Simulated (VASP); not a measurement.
Write the native input for VASP 6.6.1 that does the following.

- Task: single point
- Functional: PBE
- Potentials or basis: VASP PAW PBE potentials, release 64 (Ti_sv, H)
- Cutoff: 400 eV
- k mesh: 9 × 9 × 1
- Occupations: gaussian, width 0.1 eV
- Spin: no spin polarisation
- Dipole correction: yes
- Further INCAR settings: ALGO = Normal; EDIFF = 1e-06; NBANDS = 26; NELMDL = -8

The structure of Ti3H lies in POSCAR:

```
Ti3H
1.0
    2.9075446922      0.0000000000      0.0000000000
    0.0000000000      2.9075446922      0.0000000000
    0.0000000000      0.0000000000     19.3059825228
Ti H
3 1
Direct
    0.5000000000      0.5000000000      0.2071896623
    0.0000000000      0.0000000000      0.3057583538
    0.5000000000      0.5000000000      0.4043297208
    0.8333333333      1.0000000000      0.4504075764
```

One way to write it, as run:

INCAR

```
SYSTEM = Ti3H
  PREC = Accurate
  ENCUT = 400
  EDIFF = 1E-6
  ISMEAR = 0
  SIGMA = 0.1
  LREAL = .FALSE.
  LASPH = .TRUE.
  NELM = 120
  ALGO = Normal
  ISIF = 2
  LWAVE = .FALSE.
  LCHARG = .FALSE.
  LDIPOL = .TRUE.
  IDIPOL = 3
  DIPOL = 0.5 0.5 0.342
  GGA = PE
  NBANDS = 26
  GGA_COMPAT = .FALSE.
  NELMDL = -8
```

KPOINTS

```
Automatic mesh
0
G
  9 9 1
  0 0 0
```

Potentials or basis: VASP PAW PBE potentials, release 64 (Ti_sv, H).

The run is started by

```sh
$ cat potpaw_PBE.64/Ti_sv/POTCAR potpaw_PBE.64/H/POTCAR > POTCAR
$ mpirun -np 1 vasp_std > vasp.out
```

It gave:

- Largest force: 0.826 eV/Å
- Band gap on the k mesh: zero (an odd number of electrons rules out a gap without spin polarisation)

Wall time 110 s on 1 thread of Intel Xeon 8481C (shared host), peak memory 0.24 GiB.
